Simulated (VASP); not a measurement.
Input of a VASP 6.6.1 run:

File INCAR:

```
SYSTEM = In
PREC = Accurate
ENCUT = 520
EDIFF = 1E-6
ISMEAR = 0
SIGMA = 0.15
LREAL = .FALSE.
LASPH = .TRUE.
NELM = 60
ALGO = Fast
ISIF = 2
LWAVE = .FALSE.
LCHARG = .FALSE.
GGA = PE
NBANDS = 12
```

Contents of KPOINTS:

```
Automatic mesh
0
G
  18 18 18
  0 0 0
```

Contents of POSCAR:

```
In
1.0
   -1.7177366470      1.7177366470      2.2246466866
    1.7177366470     -1.7177366470      2.2246466866
    1.6724772910      1.6724772910     -2.2246466866
In
1
Direct
    0.0000000000      0.0000000000      0.0000000000
```

Potentials or basis: VASP PAW PBE potentials, release 64 (In_d).

Command:

```bash
$ cat potpaw_PBE.64/In_d/POTCAR > POTCAR
$ mpirun -np 1 vasp_std > vasp.out
```

Question: Estimate the band gap on the k mesh.

Answer: Zero (an odd number of electrons rules out a gap without spin polarisation).

Question: What does it give for the pressure?

Answer: 3.0 GPa.

Stress tensor (GPa, compression positive):
```
 2.94 -0.18  0.00
-0.18  2.94  0.00
 0.00  0.00  3.18
```

Caveat: the cell differs from its parent crystal (engineering shear strain xy -0.0267, normal strain along z -0.0700); the cell stands under pressure; spin-orbit coupling is left out, which moves the levels of the heavy elements.

Timing: a run of the PBE single point behind this needed 1.9 min of wall time on one MPI rank of Intel Xeon Platinum 8488C (Sapphire Rapids). The host was shared with other jobs, which can slow a run.
